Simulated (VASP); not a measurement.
# EuFe (Pm-3m) in VASP: a series of runs

Runs on EuFe. Level: PBEsol. Tasks: single point.

Program: VASP 6.6.1. These are calculated values, not measurements. Logs are shortened: lines on timing, memory, paths and dates and some standing lists are left out, and cuts for length are marked.

**1. The cell of the first run**

The structure is cubic, space group Pm-3m (No. 221). Conventional cell: a = 3.352 Å, b = 3.352 Å, c = 3.352 Å, α = 90.00°, β = 90.00°, γ = 90.00°. Eu (site symmetry m-3m) has 8 Fe at 2.90 Å and 6 Eu at 3.35 Å within 3.8 Å. Fe (site symmetry m-3m) has 8 Eu at 2.90 Å and 6 Fe at 3.35 Å within 3.8 Å.

**2. Single point, PBEsol, collinear spin, ferrimagnetic start (volume scaled by 0.960)**

Contents of INCAR:

```
SYSTEM = EuFe
ALGO     = Normal         ! electronic algorithm
EDIFF    = 1E-7           ! SCF threshold, eV
ENCUT    = 520            ! plane-wave cutoff, eV
GGA      = PS             ! functional
ISIF     = 2              ! what is computed and relaxed
ISMEAR   = 0              ! smearing method
ISPIN    = 2              ! spin polarisation
LASPH    = .True.         ! aspherical terms in the spheres
LCHARG   = .True.         ! write CHGCAR
LELF     = .True.         ! ELF
LMAXMIX  = 6              ! l up to which the mixer works
LORBIT   = 11             ! projections on sites
LREAL    = .False.        ! projectors in reciprocal space
LVHAR    = .True.       
LWAVE    = .False.        ! write WAVECAR
MAGMOM   = 7.32 -2.62     ! initial moments
NBANDS   = 24             ! bands
NELM     = 150            ! most SCF steps
PREC     = Accurate       ! precision mode
SIGMA    = 0.05           ! smearing width, eV
```

Contents of KPOINTS:

```
k-points
0
Gamma
  8 8 8
  0 0 0
```

Contents of POSCAR:

```
EuFe
1.0
    3.3515138311      0.0000000000      0.0000000000
    0.0000000000      3.3515138311      0.0000000000
    0.0000000000      0.0000000000      3.3515138311
Eu Fe
1 1
Direct
    0.0000000000      0.0000000000      0.0000000000
    0.5000000000      0.5000000000      0.5000000000
```

Potentials or basis: VASP PAW PBE potentials, release 64 (Eu, Fe).

Run with:

```console
$ cat potpaw_PBE.64/Eu/POTCAR potpaw_PBE.64/Fe/POTCAR > POTCAR
$ mpirun -np 1 vasp_std > vasp.out
```

OUTCAR:

```text
SYSTEM = EuFe
   EDIFF = 1E-7
   ENCUT = 520
   GGA = PS
   ISIF = 2
   ISMEAR = 0
   ISPIN = 2
   LASPH = .True.
   LORBIT = 11
   LREAL = .False.
   NELM = 150
   PREC = Accurate

 ion  position               nearest neighbor table
   1  0.000  0.000  0.000-   2 2.90   2 2.90   2 2.90   2 2.90   2 2.90   2 2.90   2 2.90   2 2.90

   2  0.500  0.500  0.500-   1 2.90   1 2.90   1 2.90   1 2.90   1 2.90   1 2.90   1 2.90   1 2.90

  LATTYP: Found a simple cubic cell.
 ALAT       =     3.3515138311

  Lattice vectors:

 A1 = (   3.3515138311,   0.0000000000,   0.0000000000)
 A2 = (   0.0000000000,   3.3515138311,   0.0000000000)
 A3 = (   0.0000000000,   0.0000000000,   3.3515138311)

Analysis of symmetry for initial positions (statically):
=====================================================================
 Subroutine PRICEL returns:
 Original cell was already a primitive cell.

 Routine SETGRP: Setting up the symmetry group for a
 simple cubic supercell.

 Subroutine GETGRP returns: Found 48 space group operations
 (whereof 48 operations were pure point group operations)
 out of a pool of 48 trial point group operations.

The static configuration has the point symmetry O_h .

Analysis of symmetry for dynamics (positions and initial velocities):
=====================================================================
 Subroutine PRICEL returns:
 Original cell was already a primitive cell.

 Routine SETGRP: Setting up the symmetry group for a
 simple cubic supercell.

 Subroutine GETGRP returns: Found 48 space group operations
 (whereof 48 operations were pure point group operations)
 out of a pool of 48 trial point group operations.

The dynamic configuration has the point symmetry O_h .

Analysis of structural, dynamic, and magnetic symmetry:
=====================================================================
 Subroutine PRICEL returns:
 Original cell was already a primitive cell.

 Routine SETGRP: Setting up the symmetry group for a
 simple cubic supercell.

 Subroutine GETGRP returns: Found 48 space group operations
 (whereof 48 operations were pure point group operations)
 out of a pool of 48 trial point group operations.

The overall configuration has the point symmetry O_h .

 Subroutine INISYM returns: Found 48 space group operations
 (whereof 48 operations are pure point group operations),
 and found     1 'primitive' translations

----------------------------------------------------------------------------------------

                                     Primitive cell

  volume of cell :      37.6464

  direct lattice vectors                    reciprocal lattice vectors
     3.351513831  0.000000000  0.000000000     0.298372631  0.000000000  0.000000000
     0.000000000  3.351513831  0.000000000     0.000000000  0.298372631  0.000000000
     0.000000000  0.000000000  3.351513831     0.000000000  0.000000000  0.298372631

  length of vectors
     3.351513831  3.351513831  3.351513831     0.298372631  0.298372631  0.298372631

  position of ions in fractional coordinates (direct lattice)
     0.000000000  0.000000000  0.000000000
     0.500000000  0.500000000  0.500000000

  ion indices of the primitive-cell ions
   primitive index   ion index
                 1           1
                 2           2

----------------------------------------------------------------------------------------

 KPOINTS: k-points

Automatic generation of k-mesh.
 Grid dimensions read from file:
 generate k-points for:    8    8    8

 Generating k-lattice:

  Cartesian coordinates                     Fractional coordinates (reciprocal lattice)
     0.037296579  0.000000000  0.000000000     0.125000000  0.000000000  0.000000000
     0.000000000  0.037296579  0.000000000     0.000000000  0.125000000  0.000000000
     0.000000000  0.000000000  0.037296579     0.000000000  0.000000000  0.125000000

  Length of vectors
     0.037296579  0.037296579  0.037296579

  Shift w.r.t. Gamma in fractional coordinates (k-lattice)
     0.000000000  0.000000000  0.000000000

 Subroutine IBZKPT returns following result:
 ===========================================

 Found     35 irreducible k-points:

 Following reciprocal coordinates:
            Coordinates               Weight
  0.000000  0.000000  0.000000      1.000000
  0.125000  0.000000  0.000000      6.000000
  0.250000  0.000000  0.000000      6.000000
  0.375000  0.000000  0.000000      6.000000
  0.500000  0.000000  0.000000      3.000000
  0.125000  0.125000  0.000000     12.000000
[... 16 lines left out ...]
  0.375000  0.375000  0.125000     24.000000
  0.500000  0.375000  0.125000     24.000000
 [... further k-points ...]
   k-points           NKPTS =     35   k-points in BZ     NKDIM =     35   number of bands    NBANDS=     24
   number of dos      NEDOS =    301   number of ions     NIONS =      2
   total plane-waves  NPLWV =  21952
   dimension x,y,z NGX =    28 NGY =   28 NGZ =   28
   dimension x,y,z NGXF=    56 NGYF=   56 NGZF=   56
   ions per type =               1   1
   NGX,Y,Z   is equivalent  to a cutoff of  13.89, 13.89, 13.89 a.u.
   NGXF,Y,Z  is equivalent  to a cutoff of  27.78, 27.78, 27.78 a.u.
 SYSTEM =  EuFe
   PREC   = accura    normal or accurate (medium, high low for compatibility)
   ISTART =      0    job   : 0-new  1-cont  2-samecut
   ICHARG =      2    charge: 1-file 2-atom 10-const
   ISPIN  =      2    spin polarized calculation?
   LNONCOLLINEAR =      F non collinear calculations
   LSORBIT =      F    spin-orbit coupling
   LASPH  =      T    aspherical Exc in radial PAW
   ENCUT  =  520.0 eV  38.22 Ry    6.18 a.u.   6.23  6.23  6.23*2*pi/ulx,y,z
   NELM   =    150;   NELMIN=  2; NELMDL= -5     # of ELM steps
   EDIFF  = 0.1E-06   stopping-criterion for ELM
   LREAL  =      F    real-space projection
   EDIFFG = 0.1E-05   stopping-criterion for IOM
   NSW    =      0    number of steps for IOM
   IBRION =     -1    ionic relax: 0-MD 1-quasi-New 2-CG
   NFREE  =      0    steps in history (QN), initial steepest desc. (CG)
   ISIF   =      2    stress and relaxation
   ISYM   =      2    0-nonsym 1-usesym 2-fastsym
   POTIM  = 0.5000    time-step for ionic-motion
   TEBEG  =    0.0;   TEEND  =   0.0 temperature during run
   PSTRESS=    0.0 pullay stress
   NELECT =      25.0000    total number of electrons
   NUPDOWN=      -1.0000    fix difference up-down
   EMIN   =  10.00;   EMAX   =-10.00  energy-range for DOS
   EFERMI =   0.00;   METHOD = LEGACY
   ISMEAR =     0;   SIGMA  =   0.05  broadening in eV -4-tet -1-fermi 0-gaus
   EFERMI_NEDOS =   21; number of points for ismear=-14 and -15
   IALGO  =     38    algorithm
   IMIX   =      4    mixing-type and parameters
     AMIX     =   0.40;   BMIX     =  1.00
     AMIX_MAG =   1.60;   BMIX_MAG =  1.00
  volume/ion in A,a.u.               =      18.82       127.03
  Fermi-wavevector in a.u.,A,eV,Ry     =   1.428282  2.699061 27.755723  2.039988
  Thomas-Fermi vector in A             =   2.548360
   LORBIT       =     11    0 simple, 1 ext, 2 COOP (PROOUT), +10 PAW based schemes
   GGA     = PS    functional components
   LHFCALC =     F    Hartree Fock is set to
   AEXX    =    0.0000 exact exchange contribution
   IVDW    =     0    specifies the selected vdW correction
   LEPSILON=     F    determine dielectric tensor
   LRPA    =     F    only Hartree local field effects (RPA)
 spin polarized calculation
 Gauss-broadening in eV      SIGMA  =   0.05
  energy-cutoff  :      520.00
  volume of cell :       37.65
 maximum number of plane-waves:      1064
 NGX is ok and might be reduce to    28
   NGX = 13   NGY = 13   NGZ = 13

 number of electron      24.9999997 magnetization       4.7458804

 Free energy of the ion-electron system (eV)
  ---------------------------------------------------
  ext. energy  EPLUGINS =         0.00000000
  ---------------------------------------------------
  free energy    TOTEN  =       -19.84620409 eV

  energy without entropy =      -19.84148111  energy(sigma->0) =      -19.84384260

 E-fermi :   4.3361     XC(G=0): -11.8256

 val. band max:        4.3313520390   @ k =   0.3750   0.2500   0.0000
 cond. band min:       4.3402248917   @ k =   0.5000   0.5000   0.3750
 fundamental gap:      0.0088728527
 Fermi energy:         4.3361259557

 spin component 1

 k-point     1 :       0.0000    0.0000    0.0000
  band No.  band energies     occupation
      1     -36.8167      1.00000
      2     -15.1132      1.00000
      3     -15.1132      1.00000
      4     -15.1132      1.00000
      5      -1.5077      1.00000
      6       1.9144      1.00000
[... 16 lines left out ...]
     23      12.8348      0.00000
     24      12.8348      0.00000
[... 598 lines left out ...]
      2     -15.9702      1.00000
      3     -15.8166      1.00000
      4     -15.0829      1.00000
      5       1.1267      1.00000
      6       2.6125      1.00000
[... 16 lines left out ...]
     23      13.0961      0.00000
     24      14.5022      0.00000

 [... further k-points ...]

 spin component 2

 k-point     1 :       0.0000    0.0000    0.0000
  band No.  band energies     occupation
      1     -33.8276      1.00000
      2     -12.8244      1.00000
      3     -12.8244      1.00000
      4     -12.8244      1.00000
      5      -1.0859      1.00000
      6       1.0303      1.00000
[... 16 lines left out ...]
     23      13.4318      0.00000
     24      13.4318      0.00000
[... 598 lines left out ...]
      2     -13.8139      1.00000
      3     -13.6343      1.00000
      4     -12.7818      1.00000
      5       0.8911      1.00000
      6       1.6635      1.00000
[... 16 lines left out ...]
     23      14.5369      0.00000
     24      14.6182      0.00000

 [... further k-points ...]
[... 5 lines left out ...]
  --------------------------------------------------------------------------------------
  -------------------------------------------------------------------------------------
  Total        0.6047437      0.6047437      0.6047437      0.0000000     -0.0000000      0.0000000
  in kB       25.7370576     25.7370576     25.7370576      0.0000000     -0.0000000      0.0000000
  external PRESSURE =      25.7370576 kB  Pullay stress =       0.0000000 kB

 VOLUME and BASIS-vectors are now :
 -----------------------------------------------------------------------------
  energy-cutoff  :      520.00
  volume of cell :       37.65
      direct lattice vectors                 reciprocal lattice vectors
     3.351513831  0.000000000  0.000000000     0.298372631  0.000000000  0.000000000
     0.000000000  3.351513831  0.000000000     0.000000000  0.298372631  0.000000000
     0.000000000  0.000000000  3.351513831     0.000000000  0.000000000  0.298372631

 POSITION                                       TOTAL-FORCE (eV/Angst)
 -----------------------------------------------------------------------------------
      0.00000      0.00000      0.00000         0.000000      0.000000      0.000000
      1.67576      1.67576      1.67576         0.000000      0.000000      0.000000
 -----------------------------------------------------------------------------------
    total drift:                                0.000000      0.000000      0.000000

  FREE ENERGIE OF THE ION-ELECTRON SYSTEM (eV)
  ---------------------------------------------------
  free  energy   TOTEN  =       -19.8462040857 eV

  energy  without entropy=      -19.8414811100  energy(sigma->0) =      -19.84384260

 total charge

# of ion       s       p       d       f       tot
--------------------------------------------------
    1        2.090   5.665   0.704   6.402  14.861
    2        0.537   0.239   6.271   0.000   7.047
--------------------------------------------------
tot          2.627   5.904   6.974   6.402  21.908

 magnetization (x)

# of ion       s       p       d       f       tot
--------------------------------------------------
    1        0.017  -0.073   0.274   6.338   6.558
    2       -0.056   0.059  -2.330   0.000  -2.327
--------------------------------------------------
tot         -0.038  -0.014  -2.055   6.338   4.231
```

Run time: 4.5 min. Hardware: 1 thread of Oxide Virtual Turin-like, shared host; peak memory 0.18 GiB.

Results:

| Item | Value |
| --- | --- |
| Free energy | -19.8462 eV |
| Pressure | 2.6 GPa |
| Net moment | 4.75 μB per cell |
| Site moments | Eu +6.56; Fe -2.33 μB |
| Valence electrons inside the program's atomic spheres | Eu 14.86; Fe 7.05 |

Levels at points of the mesh, in eV from the Fermi level:
Spin up:
```csv
k point,band 12,band 13,band 14,band 15,band 16,band 17,band 18,band 19
"(0.00, 0.00, 0.00)",-0.67,-0.67,-0.59,0.08,0.08,0.08,2.53,2.53
"(0.50, 0.00, 0.00)",-0.52,-0.52,0.15,0.46,0.46,0.47,0.72,1.46
"(0.50, 0.50, 0.00)",-0.67,-0.67,-0.52,-0.50,0.96,1.13,2.54,2.54
"(0.50, 0.50, 0.50)",-0.55,-0.55,-0.55,-0.18,-0.18,-0.18,0.99,0.99
```
Spin down:
```
           k point  band 7  band 8  band 9  band 10  band 11  band 12  band 13  band 14
(0.00, 0.00, 0.00)   -3.31   -1.84   -1.84    -1.84     2.32     2.32     3.80     3.80
(0.50, 0.00, 0.00)   -1.88   -1.86   -1.86    -1.75    -0.16     1.75     3.38     3.38
(0.50, 0.50, 0.00)   -2.35   -2.35   -1.50    -0.71     2.37     2.37     3.11     3.71
(0.50, 0.50, 0.50)   -1.94   -1.48   -1.48    -1.03    -1.03    -1.03     2.14     3.91
```

Caveat: the PAW data sets were made with another functional, which shifts forces and pressure a little; spin-orbit coupling is left out, which moves the levels of the heavy elements; without U or exact exchange the f levels are misplaced, which can close gaps and shift moments and volumes. The state reached can hang on the start; a lower one may exist.

**3. Single point, PBEsol, collinear spin, ferrimagnetic start (volume scaled by 0.980)**

Contents of INCAR:

```
PREC     = Accurate       # precision mode
ENCUT    = 520            # plane-wave cutoff, eV
EDIFF    = 1E-6           # SCF threshold, eV
ISMEAR   = 0              # smearing method
SIGMA    = 0.05           # smearing width, eV
LREAL    = False          # projectors in reciprocal space
LASPH    = True           # aspherical terms in the spheres
NELM     = 150            # most SCF steps
ALGO     = Normal         # electronic algorithm
ISIF     = 2              # what is computed and relaxed
LWAVE    = False          # write WAVECAR
LCHARG   = False          # write CHGCAR
ISPIN    = 2              # spin polarisation
MAGMOM   = 7.34 -2.66     # initial moments
LORBIT   = 11             # projections on sites
LMAXMIX  = 6              # l up to which the mixer works
GGA      = PS             # functional
NBANDS   = 24             # bands
```

Contents of KPOINTS:

```
regular mesh
0
Gamma
  8 8 8
```

Contents of POSCAR:

```
EuFe
1.0
    3.3746284500      0.0000000000      0.0000000000
    0.0000000000      3.3746284500      0.0000000000
    0.0000000000      0.0000000000      3.3746284500
Eu Fe
1 1
Direct
    0.0000000000      0.0000000000      0.0000000000
    0.5000000000      0.5000000000      0.5000000000
```

Potentials or basis: VASP PAW PBE potentials, release 64 (Eu, Fe).

Run with:

```console
$ cat potpaw_PBE.64/Eu/POTCAR potpaw_PBE.64/Fe/POTCAR > POTCAR
$ mpirun -np 1 vasp_std > vasp.out
```

Run time: 3.8 min. Hardware: 1 thread of Oxide Virtual Turin-like, shared host; peak memory 0.19 GiB.

It converged, with:

```
Free energy                                           : -19.8554 eV
Pressure                                              : 1.2 GPa
Net moment                                            : 4.75 μB per cell
Site moments                                          : Eu +6.57; Fe -2.36 μB
Valence electrons inside the program's atomic spheres : Eu 14.84; Fe 7.02
```

Levels at points of the mesh, in eV from the Fermi level:
Spin up:
| k point | band 11 | band 12 | band 13 | band 14 | band 15 | band 16 | band 17 | band 18 | band 19 | band 20 |
| --- | --- | --- | --- | --- | --- | --- | --- | --- | --- | --- |
| (0.00, 0.00, 0.00) | -0.67 | -0.67 | -0.67 | -0.59 | 0.10 | 0.10 | 0.10 | 2.50 | 2.50 | 6.91 |
| (0.50, 0.00, 0.00) | -0.80 | -0.52 | -0.52 | 0.15 | 0.45 | 0.45 | 0.50 | 0.71 | 1.42 | 2.52 |
| (0.50, 0.50, 0.00) | -0.71 | -0.66 | -0.66 | -0.52 | -0.49 | 0.95 | 1.11 | 2.42 | 2.42 | 3.00 |
| (0.50, 0.50, 0.50) | -0.69 | -0.54 | -0.54 | -0.54 | -0.18 | -0.18 | -0.18 | 0.98 | 0.98 | 4.70 |
Spin down:
```tsv
k point	band 6	band 7	band 8	band 9	band 10	band 11	band 12	band 13	band 14	band 15
(0.00, 0.00, 0.00)	-3.26	-3.26	-1.85	-1.85	-1.85	2.30	2.30	3.81	3.81	3.81
(0.50, 0.00, 0.00)	-2.36	-1.88	-1.88	-1.87	-1.77	-0.24	1.79	3.36	3.36	3.77
(0.50, 0.50, 0.00)	-2.89	-2.34	-2.34	-1.54	-0.75	2.32	2.32	3.05	3.73	3.86
(0.50, 0.50, 0.50)	-1.97	-1.97	-1.52	-1.52	-0.98	-0.98	-0.98	2.12	3.93	3.93
```

Caveat: the PAW data sets were made with another functional, which shifts forces and pressure a little; spin-orbit coupling is left out, which moves the levels of the heavy elements; without U or exact exchange the f levels are misplaced, which can close gaps and shift moments and volumes.

(Continued in part 2 of 2.)
